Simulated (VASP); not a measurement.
# NaWF3 (P6/mmm) in VASP: notebook

NaWF3 is run at these levels: PBE; tasks: single point, relaxation of cell and atoms.

Everything below comes from runs of VASP 6.6.1. Logs are shortened: lines on timing, memory, paths and dates and some standing lists are left out, and cuts for length are marked.

## Step 1: The cell of the first run

Symmetry: P6/mmm, No. 191, hexagonal system. The conventional cell has a = 4.100 Å, b = 4.100 Å, c = 5.379 Å, α = 90.00°, β = 90.00°, γ = 120.00°. Within 2.7 Å of Na (site symmetry 6/mmm) lie 6 F at 2.05 Å and 2 W at 2.69 Å. W (site symmetry 6/mmm) has 2 Na at 2.69 Å and 12 F at 3.38 Å within 3.5 Å. Within 2.7 Å of F (site symmetry mmm) lie 2 Na at 2.05 Å and 4 F at 2.05 Å.

The cell was generated, and may not be a known phase.

## Step 2: Single point, PBE, collinear spin

File INCAR:

```
  PREC = Accurate
  ENCUT = 520
  EDIFF = 1E-7
  ISMEAR = 0
  SIGMA = 0.1
  LREAL = False
  LASPH = True
  NELM = 150
  ALGO = Normal
  ISIF = 2
  LWAVE = False
  LCHARG = False
  ISPIN = 2
  MAGMOM = 0.02 3.43 0.55 0.55 0.55
  LORBIT = 11
  LMAXMIX = 4
  GGA = PE
  NBANDS = 33
```

File KPOINTS:

```
Automatic mesh
0
Gamma
  6 6 4
```

File POSCAR:

```
NaWF3
1.0
    4.0998500400      0.0000000000      0.0000000000
   -2.0499250200      3.5505742900      0.0000000000
    0.0000000000      0.0000000000      5.3786779300
Na W F
1 1 3
Direct
    0.0000000000      0.0000000000      0.5000000000
    0.0000000000      0.0000000000      0.0000000000
    0.5000000000      0.0000000000      0.5000000000
    0.0000000000      0.5000000000      0.5000000000
    0.5000000000      0.5000000000      0.5000000000
```

Potentials or basis: VASP PAW PBE potentials, release 64 (Na_pv, W_sv, F).

On the command line:

```
$ cat potpaw_PBE.64/Na_pv/POTCAR potpaw_PBE.64/W_sv/POTCAR potpaw_PBE.64/F/POTCAR > POTCAR
$ mpirun -np 1 vasp_std > vasp.out
```

OUTCAR:

```text
PREC = Accurate
   ENCUT = 520
   EDIFF = 1E-7
   ISMEAR = 0
   LREAL = False
   LASPH = True
   NELM = 150
   ISIF = 2
   ISPIN = 2
   LORBIT = 11
   GGA = PE

 ion  position               nearest neighbor table
   1  0.000  0.000  0.500-   3 2.05   3 2.05   5 2.05   4 2.05   4 2.05   5 2.05   2 2.69   2 2.69

   2  0.000  0.000  0.000-   1 2.69   1 2.69
   3  0.500  0.000  0.500-   1 2.05   1 2.05
   4  0.000  0.500  0.500-   1 2.05   1 2.05
   5  0.500  0.500  0.500-   1 2.05   1 2.05

  LATTYP: Found a hexagonal cell.
 ALAT       =     4.0998500400
 C/A-ratio  =     1.3119206502

  Lattice vectors:

 A1 = (   4.0998500400,   0.0000000000,   0.0000000000)
 A2 = (  -2.0499250200,   3.5505742900,   0.0000000000)
 A3 = (   0.0000000000,   0.0000000000,   5.3786779300)

Analysis of symmetry for initial positions (statically):
=====================================================================
 Subroutine PRICEL returns:
 Original cell was already a primitive cell.

 Routine SETGRP: Setting up the symmetry group for a
 hexagonal supercell.

 Subroutine GETGRP returns: Found 24 space group operations
 (whereof 24 operations were pure point group operations)
 out of a pool of 24 trial point group operations.

The static configuration has the point symmetry D_6h.

Analysis of symmetry for dynamics (positions and initial velocities):
=====================================================================
 Subroutine PRICEL returns:
 Original cell was already a primitive cell.

 Routine SETGRP: Setting up the symmetry group for a
 hexagonal supercell.

 Subroutine GETGRP returns: Found 24 space group operations
 (whereof 24 operations were pure point group operations)
 out of a pool of 24 trial point group operations.

The dynamic configuration has the point symmetry D_6h.

Analysis of structural, dynamic, and magnetic symmetry:
=====================================================================
 Subroutine PRICEL returns:
 Original cell was already a primitive cell.

 Routine SETGRP: Setting up the symmetry group for a
 hexagonal supercell.

 Subroutine GETGRP returns: Found 24 space group operations
 (whereof 24 operations were pure point group operations)
 out of a pool of 24 trial point group operations.

The overall configuration has the point symmetry D_6h.

 Subroutine INISYM returns: Found 24 space group operations
 (whereof 24 operations are pure point group operations),
 and found     1 'primitive' translations

----------------------------------------------------------------------------------------

                                     Primitive cell

  volume of cell :      78.2965

  direct lattice vectors                    reciprocal lattice vectors
     4.099850040  0.000000000  0.000000000     0.243911360  0.140822289  0.000000000
    -2.049925020  3.550574290  0.000000000     0.000000000  0.281644579  0.000000000
     0.000000000  0.000000000  5.378677930     0.000000000  0.000000000  0.185919293

  length of vectors
     4.099850040  4.099850043  5.378677930     0.281644579  0.281644579  0.185919293

  position of ions in fractional coordinates (direct lattice)
     0.000000000  0.000000000  0.500000000
     0.000000000  0.000000000  0.000000000
     0.500000000  0.000000000  0.500000000
     0.000000000  0.500000000  0.500000000
     0.500000000  0.500000000  0.500000000

  ion indices of the primitive-cell ions
   primitive index   ion index
                 1           1
                 2           2
                 3           3
                 4           4
                 5           5

----------------------------------------------------------------------------------------

 KPOINTS: Automatic mesh

Automatic generation of k-mesh.
 Grid dimensions read from file:
 generate k-points for:    6    6    4

 Generating k-lattice:

  Cartesian coordinates                     Fractional coordinates (reciprocal lattice)
     0.040651893  0.023470382  0.000000000     0.166666667  0.000000000  0.000000000
     0.000000000  0.046940763  0.000000000     0.000000000  0.166666667  0.000000000
     0.000000000  0.000000000  0.046479823     0.000000000  0.000000000  0.250000000

  Length of vectors
     0.046940763  0.046940763  0.046479823

  Shift w.r.t. Gamma in fractional coordinates (k-lattice)
     0.000000000  0.000000000  0.000000000

 Subroutine IBZKPT returns following result:
 ===========================================

 Found     21 irreducible k-points:

 Following reciprocal coordinates:
            Coordinates               Weight
  0.000000  0.000000  0.000000      1.000000
  0.166667  0.000000  0.000000      6.000000
  0.333333  0.000000  0.000000      6.000000
  0.500000  0.000000  0.000000      3.000000
  0.166667  0.166667  0.000000      6.000000
  0.333333  0.166667  0.000000     12.000000
[... 13 lines left out ...]
  0.333333  0.166667  0.500000     12.000000
  0.333333  0.333333  0.500000      2.000000
[... 25 lines left out ...]
   ISYM   =      2    0-nonsym 1-usesym 2-fastsym
   POTIM  = 0.5000    time-step for ionic-motion
   TEBEG  =    0.0;   TEEND  =   0.0 temperature during run
   PSTRESS=    0.0 pullay stress
   NELECT =      42.0000    total number of electrons
   NUPDOWN=      -1.0000    fix difference up-down
   EMIN   =  10.00;   EMAX   =-10.00  energy-range for DOS
   EFERMI =   0.00;   METHOD = LEGACY
   ISMEAR =     0;   SIGMA  =   0.10  broadening in eV -4-tet -1-fermi 0-gaus
   EFERMI_NEDOS =   21; number of points for ismear=-14 and -15
   IALGO  =     38    algorithm
   IMIX   =      4    mixing-type and parameters
     AMIX     =   0.40;   BMIX     =  1.00
     AMIX_MAG =   1.60;   BMIX_MAG =  1.00
  volume/ion in A,a.u.               =      15.66       105.67
  Fermi-wavevector in a.u.,A,eV,Ry     =   1.330180  2.513677 24.073876  1.769380
  Thomas-Fermi vector in A             =   2.459287
   LORBIT       =     11    0 simple, 1 ext, 2 COOP (PROOUT), +10 PAW based schemes
   GGA     = PE    functional components
   LHFCALC =     F    Hartree Fock is set to
   AEXX    =    0.0000 exact exchange contribution
   IVDW    =     0    specifies the selected vdW correction
   LEPSILON=     F    determine dielectric tensor
   LRPA    =     F    only Hartree local field effects (RPA)
 spin polarized calculation
 Gauss-broadening in eV      SIGMA  =   0.10
  energy-cutoff  :      520.00
  volume of cell :       78.30
 maximum number of plane-waves:      2127
   NGX = 15   NGY = 15   NGZ = 21

 number of electron      41.9999993 magnetization       4.9667842

 Free energy of the ion-electron system (eV)
  ---------------------------------------------------
  ext. energy  EPLUGINS =         0.00000000
  ---------------------------------------------------
  free energy    TOTEN  =       -15.27652730 eV

  energy without entropy =      -15.24002841  energy(sigma->0) =      -15.25827786

 E-fermi :   1.3765     XC(G=0):  -9.3637

 val. band max:        1.3740784252   @ k =   0.3333   0.0000   0.5000
 cond. band min:       1.3822402664   @ k =   0.1667   0.0000   0.0000
 fundamental gap:      0.0081618412
 Fermi energy:         1.3764796277

 spin component 1

 k-point     1 :       0.0000    0.0000    0.0000
  band No.  band energies     occupation
      1     -72.8067      1.00000
      2     -37.3543      1.00000
      3     -37.3543      1.00000
      4     -37.1646      1.00000
      5     -21.9794      1.00000
      6     -19.7412      1.00000
[... 745 lines left out ...]
     32      16.2112      0.00000
     33      16.2112      0.00000
 Fermi energy:         1.3764796277

 spin component 2

 k-point     1 :       0.0000    0.0000    0.0000
  band No.  band energies     occupation
      1     -71.1809      1.00000
      2     -35.2140      1.00000
      3     -35.2140      1.00000
      4     -34.8318      1.00000
      5     -21.9613      1.00000
      6     -19.6706      1.00000
[... 745 lines left out ...]
     32      17.6462      0.00000
     33      17.8783      0.00000

------------------------ aborting loop because EDIFF is reached ----------------------------------------

  FORCE on cell =-STRESS in cart. coord.  units (eV):
  Direction    XX          YY          ZZ          XY          YZ          ZX
  --------------------------------------------------------------------------------------
  -------------------------------------------------------------------------------------
  Total        9.9601645      9.9601645      4.6678078      0.0000000     -0.0000000      0.0000000
  in kB      203.8144522    203.8144526     95.5171667      0.0000000     -0.0000000      0.0000000
  external PRESSURE =     167.7153572 kB  Pullay stress =       0.0000000 kB

 VOLUME and BASIS-vectors are now :
 -----------------------------------------------------------------------------
  energy-cutoff  :      520.00
  volume of cell :       78.30
      direct lattice vectors                 reciprocal lattice vectors
     4.099850040  0.000000000  0.000000000     0.243911360  0.140822289  0.000000000
    -2.049925020  3.550574290  0.000000000     0.000000000  0.281644579  0.000000000
     0.000000000  0.000000000  5.378677930     0.000000000  0.000000000  0.185919293

 POSITION                                       TOTAL-FORCE (eV/Angst)
 -----------------------------------------------------------------------------------
      0.00000      0.00000      2.68934         0.000000      0.000000      0.000000
      0.00000      0.00000      0.00000        -0.000000      0.000000      0.000000
      2.04993      0.00000      2.68934        -0.000000      0.000000      0.000000
     -1.02496      1.77529      2.68934        -0.000000      0.000000      0.000000
      1.02496      1.77529      2.68934        -0.000000      0.000000      0.000000
 -----------------------------------------------------------------------------------
    total drift:                               -0.000000      0.000000      0.000000

  FREE ENERGIE OF THE ION-ELECTRON SYSTEM (eV)
  ---------------------------------------------------
  free  energy   TOTEN  =       -15.2765273037 eV

  energy  without entropy=      -15.2400284097  energy(sigma->0) =      -15.25827786

 total charge

# of ion       s       p       d       tot
------------------------------------------
    1        0.101   6.061   0.000   6.162
    2        2.317   5.960   3.389  11.666
    3        1.767   4.225   0.000   5.992
    4        1.767   4.225   0.000   5.992
    5        1.767   4.225   0.000   5.992
--------------------------------------------------
tot          7.719  24.695   3.389  35.803

 magnetization (x)

# of ion       s       p       d       tot
------------------------------------------
    1        0.012   0.018   0.000   0.029
    2        0.210   0.022   3.325   3.557
    3        0.001   0.013   0.000   0.015
    4        0.001   0.013   0.000   0.015
    5        0.001   0.013   0.000   0.015
--------------------------------------------------
tot          0.225   0.080   3.325   3.630
```

Run time: 84 s. Hardware: 1 thread of AMD EPYC 9R45 (Zen 5), shared host; peak memory 0.23 GiB.

What came out:

```yaml
Free_energy: -15.2765 eV
Pressure: 16.8 GPa
Net_moment: 4.97 μB per cell
Site_moments: Na +0.03; W +3.56; F +0.01 μB
Valence_electrons_inside_the_program's_atomic_spheres: Na 6.16; W 11.67; F 5.99
```

Stress tensor (GPa, compression positive):
```
20.38  0.00  0.00
 0.00 20.38  0.00
 0.00  0.00  9.55
```

Levels at points of the mesh, in eV from the Fermi level:
Spin up:
| k point | band 22 | band 23 | band 24 | band 25 | band 26 | band 27 |
| --- | --- | --- | --- | --- | --- | --- |
| (0.00, 0.00, 0.00) | -0.19 | -0.19 | 0.45 | 0.45 | 5.37 | 9.72 |
| (0.50, 0.00, 0.00) | -0.09 | 0.21 | 0.25 | 0.76 | 1.43 | 6.24 |
| (0.00, 0.00, 0.50) | -0.05 | -0.05 | 0.47 | 0.47 | 3.30 | 9.09 |
| (0.50, 0.00, 0.50) | -0.15 | 0.22 | 0.23 | 0.76 | 2.09 | 5.58 |
Spin down:
```
           k point  band 15  band 16  band 17  band 18  band 19  band 20  band 21  band 22
(0.00, 0.00, 0.00)    -2.08    -2.08    -1.32    -0.57     0.42     0.42     1.93     1.93
(0.50, 0.00, 0.00)    -2.85    -2.64    -2.60    -2.19     0.20     0.64     2.42     2.56
(0.00, 0.00, 0.50)    -2.12    -2.12    -0.57    -0.39     0.42     0.42     2.03     2.03
(0.50, 0.00, 0.50)    -2.87    -2.63    -2.60    -2.17     0.20     0.96     2.10     2.68
```

Caveat: the stress differs along the axes, from 10 to 20 GPa; spin-orbit coupling is left out, which moves the levels of the heavy elements.

## Step 3: Single point, PBE, collinear spin

This run uses another cell than the first one, of 22.76 Å³/atom.

File INCAR:

```
PREC = Accurate ; ENCUT = 520
EDIFF = 1E-6 ; ISMEAR = 0
SIGMA = 0.1 ; LREAL = F
LASPH = T ; NELM = 150
ALGO = Normal ; ISIF = 2
LWAVE = F ; LCHARG = F
ISPIN = 2 ; MAGMOM = 0.01 4.1 0.56 0.56 0.56
LORBIT = 11 ; LMAXMIX = 4
GGA = PE ; NBANDS = 33
```

KPOINTS is that of step 2.

Edit POSCAR of step 2 so:

```diff
@@ -2,5 +2,5 @@
 1.0
-    4.0998500400      0.0000000000      0.0000000000
-   -2.0499250200      3.5505742900      0.0000000000
-    0.0000000000      0.0000000000      5.3786779300
+    4.6772511634      0.0000000000      0.0000000000
+   -2.3386255817      4.0506183274      0.0000000000
+    0.0000000000      0.0000000000      6.0063369877
 Na W F
```

Potentials or basis: VASP PAW PBE potentials, release 64 (Na_pv, W_sv, F).

On the command line:

```
$ cat potpaw_PBE.64/Na_pv/POTCAR potpaw_PBE.64/W_sv/POTCAR potpaw_PBE.64/F/POTCAR > POTCAR
$ mpirun -np 1 vasp_std > vasp.out
```

Run time: 4.6 min. Hardware: 1 thread of AMD EPYC 9R45 (Zen 5), shared host; peak memory 0.33 GiB.

Results (log left out):

- Free energy: -15.3578 eV
- Pressure: -0.9 GPa
- Net moment: 2.56 μB per cell
- Site moments: Na +0.01; W +0.92; F +0.46 μB
- Valence electrons inside the program's atomic spheres: Na 6.04; W 11.52; F 5.93

Stress tensor (GPa, compression positive):
```
-1.76  0.00  0.00
 0.00 -1.76  0.00
 0.00  0.00  0.80
```

Levels at points of the mesh, in eV from the Fermi level:
Spin up:
| k point | band 20 | band 21 | band 22 | band 23 | band 24 | band 25 |
| --- | --- | --- | --- | --- | --- | --- |
| (0.00, 0.00, 0.00) | -0.59 | -0.37 | -0.37 | -0.30 | 0.45 | 0.45 |
| (0.50, 0.00, 0.00) | -0.62 | -0.34 | -0.32 | 0.06 | 0.85 | 1.04 |
| (0.00, 0.00, 0.50) | -0.61 | -0.29 | -0.29 | -0.23 | 0.50 | 0.50 |
| (0.50, 0.00, 0.50) | -0.62 | -0.58 | -0.35 | 0.13 | 0.85 | 1.04 |
Spin down:
```
           k point  band 17  band 18  band 19  band 20  band 21  band 22  band 23  band 24
(0.00, 0.00, 0.00)    -0.98    -0.24    -0.24    -0.06     1.05     1.05     1.14     1.51
(0.50, 0.00, 0.00)    -1.04    -0.79    -0.78     0.19     0.28     0.89     1.40     1.46
(0.00, 0.00, 0.50)    -1.05    -0.15    -0.15    -0.06     1.04     1.04     1.57     1.57
(0.50, 0.00, 0.50)    -1.02    -0.79    -0.55     0.18     0.27     0.89     1.21     1.50
```

Caveat: spin-orbit coupling is left out, which moves the levels of the heavy elements.

## Step 4: Relaxation of cell and atoms, PBE, collinear spin

File INCAR:

```
  PREC = Accurate
  ENCUT = 600
  EDIFF = 1E-6
  ISMEAR = 0
  SIGMA = 0.1
  LREAL = F
  LASPH = T
  NELM = 150
  ALGO = Normal
  ISIF = 3
  LWAVE = F
  LCHARG = F
  ISPIN = 2
  MAGMOM = 0.01 4.1 0.56 0.56 0.56
  LORBIT = 11
  LMAXMIX = 4
  GGA = PE
  IBRION = 2
  NSW = 90
  EDIFFG = -0.04
```

KPOINTS is that of step 3.

Edit POSCAR of step 3 so:

```diff
@@ -2,5 +2,5 @@
 1.0
-    4.6772511634      0.0000000000      0.0000000000
-   -2.3386255817      4.0506183274      0.0000000000
-    0.0000000000      0.0000000000      6.0063369877
+    4.0998500400      0.0000000000      0.0000000000
+   -2.0499250200      3.5505742900      0.0000000000
+    0.0000000000      0.0000000000      5.3786779300
 Na W F
```

On the command line:

```
$ cat potpaw_PBE.64/Na_pv/POTCAR potpaw_PBE.64/W_sv/POTCAR potpaw_PBE.64/F/POTCAR > POTCAR
$ mpirun -np 1 vasp_std > vasp.out
```

Run time: 9.8 min. Hardware: 1 thread of AMD EPYC 9R45 (Zen 5), shared host; peak memory 0.32 GiB.

The run converged. Its results:

| Property | Result |
| --- | --- |
| Free energy | -16.8188 eV |
| Relaxed volume | 22.11 Å³/atom |
| Relaxed cell | a = 4.633 Å, b = 4.633 Å, c = 5.945 Å, α = 90.00°, β = 90.00°, γ = 120.00° |
| Space group after relaxing (to 0.1 Å) | P6/mmm (No. 191) |
| Energy gained by relaxing | 307.4 meV/atom |
| Ionic steps | 10 |
| Pressure after relaxing | 0.0 GPa |
| Net moment | 6.76 μB per cell |
| Site moments | Na +0.01; W +3.70; F +0.47 μB |
| Valence electrons inside the program's atomic spheres | Na 6.05; W 11.67; F 5.95 |

Step by step:
| step | energy change (eV) | largest force (eV/Å) | pressure (GPa) | volume (Å³) |
| --- | --- | --- | --- | --- |
| 1 | 0.0000 | 0.0000 | 16.67 | 78.30 |
| 2 | -1.4223 | 0.0000 | 3.26 | 98.18 |
| 3 | -1.4864 | 0.0000 | 1.82 | 102.29 |
| 4 | -1.5020 | 0.0000 | -0.59 | 110.84 |
| 5 | -1.5129 | 0.0000 | 0.29 | 107.39 |
| 6 | -1.5125 | 0.0000 | 0.48 | 106.75 |
| 7 | -1.5260 | 0.0000 | 0.40 | 107.65 |
| 8 | -1.5357 | 0.0000 | 0.33 | 109.15 |
| 9 | -1.5359 | 0.0000 | 0.32 | 109.39 |
| 10 | -1.5372 | 0.0000 | 0.02 | 110.53 |

Final structure:
```
Na W F
1.0
     4.63335    0.00000    0.00000
    -2.31668    4.01260    0.00000
     0.00000    0.00000    5.94508
Na W F
1 1 3
Direct
  0.00000 0.00000 0.50000
  0.00000 0.00000 0.00000
  0.50000 0.00000 0.50000
  0.00000 0.50000 0.50000
  0.50000 0.50000 0.50000
```

Levels at points of the mesh, in eV from the Fermi level:
Spin up:
```
           k point  band 21  band 22  band 23  band 24  band 25  band 26  band 27  band 28
(0.00, 0.00, 0.00)    -0.54    -0.41    -0.41    -0.11    -0.11     4.74     7.49     7.49
(0.50, 0.00, 0.00)    -0.41    -0.11    -0.06     0.03     0.11     2.24     5.25     5.83
(0.00, 0.00, 0.50)    -0.33    -0.33    -0.23    -0.02    -0.02     3.30     7.28     7.28
(0.50, 0.00, 0.50)    -0.37    -0.34    -0.09     0.03     0.10     2.63     4.76     5.91
```
Spin down:
```
           k point  band 15  band 16  band 17  band 18  band 19  band 20  band 21  band 22
(0.00, 0.00, 0.00)    -0.97    -0.97    -0.05    -0.02     1.11     1.11     2.38     2.52
(0.50, 0.00, 0.00)    -1.51    -1.12    -1.02    -0.80     0.95     1.49     2.49     2.80
(0.00, 0.00, 0.50)    -0.99    -0.99    -0.02     0.67     1.11     1.11     2.56     2.56
(0.50, 0.00, 0.50)    -1.55    -1.12    -1.02    -0.80     0.95     1.71     2.55     2.57
```

Caveat: the volume moved by over 15 % at a fixed basis, so the end points are rough; spin-orbit coupling is left out, which moves the levels of the heavy elements.

## Step 5: Summary

```csv
task,cell,cutoff (eV),gap on the mesh (eV),pressure (GPa),moment (μB)
single point,"a = 4.100, b = 4.100, c = 5.379 Å, angles 90.0, 90.0, 120.0°, 5 atoms",520,none,16.8,4.97
single point,"a = 4.677, b = 4.677, c = 6.006 Å, angles 90.0, 90.0, 120.0°, 5 atoms",520,none,-0.9,2.56
relaxation of cell and atoms,"relaxed from a = 4.100, b = 4.100, c = 5.379 Å, angles 90.0, 90.0, 120.0°, 5 atoms",600,none,0.0,6.76
```

Alike in all rows: level PBE; potentials or basis VASP PAW PBE potentials, release 64 (Na_pv, W_sv, F); spin collinear; k mesh 6 × 6 × 4; smearing gaussian 0.1 eV.

Caveats: spin-orbit coupling is left out, which moves the levels of the heavy elements; the stress differs along the axes, from 10 to 20 GPa (at least some runs); the volume moved by over 15 % at a fixed basis, so the end points are rough (at least some runs).

Absolute energies hang on the potentials; compare differences alone.

The gap in the log of VASP goes by the Fermi energy; the results here count the filled bands.